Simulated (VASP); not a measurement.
Set up this calculation in VASP 6.6.1, as the native input.

- Task: single point
- Functional: PBE
- Potentials or basis: VASP PAW PBE potentials, release 64 (Pt, S, Te)
- Cutoff: 520 eV
- k mesh: 6 × 6 × 1
- Occupations: gaussian, width 0.01 eV
- Spin: non-collinear spin, zero start, spin-orbit coupling
- Starting moments: [[0.0, 0.0, 0.0], [0.0, 0.0, 0.0], [0.0, 0.0, 0.0]] μB
- Dipole correction: yes
- Further INCAR settings: ALGO = Normal; EDIFF = 1e-07; NBANDS = 35

The structure of TePtS lies in POSCAR:

```
TePtS
1.0
    3.8619408719      0.0000000000      0.0000000000
   -1.9309704359      3.3445389030      0.0000000000
    0.0000000000      0.0000000000     30.5757022432
Pt S Te
1 1 1
Direct
    0.3333333333      0.6666666667      0.2940919642
    0.6666666667      0.3333333333      0.3376786564
    0.6666666667      0.3333333333      0.2512835047
```

These files were run (other wordings do the same):

INCAR

```
SYSTEM = TePtS
PREC = Accurate
ENCUT = 520
EDIFF = 1E-7
ISMEAR = 0
SIGMA = 0.01
LREAL = .False.
LASPH = .True.
NELM = 150
ALGO = Normal
ISIF = 2
LWAVE = .False.
LCHARG = .False.
LNONCOLLINEAR = .True.
MAGMOM = 0 0 0 0 0 0 0 0 0
LORBIT = 11
LSORBIT = .True.
GGA_COMPAT = .False.
LORBMOM = .True.
LMAXMIX = 4
LDIPOL = .True.
IDIPOL = 3
DIPOL = 0.5 0.5 0.294
GGA = PE
NBANDS = 35
```

KPOINTS

```
Automatic mesh
0
Gamma
  6 6 1
  0 0 0
```

Potentials or basis: VASP PAW PBE potentials, release 64 (Pt, S, Te).

The run is started by

```bash
$ cat potpaw_PBE.64/Pt/POTCAR potpaw_PBE.64/S/POTCAR potpaw_PBE.64/Te/POTCAR > POTCAR
$ mpirun -np 1 vasp_ncl > vasp.out
```

It gave:

* Largest force: 0.494 eV/Å
* Net moment: 0.00 μB per cell
* Valence electrons inside the program's atomic spheres: Pt 9.37; S 3.58; Te 3.33

It took 19 min on 1 thread of Intel(R) Xeon(R) Platinum 8259CL CPU @ 2.50GHz (Skylake/Cascade Lake), on a shared host, peak memory 1.4 GiB.
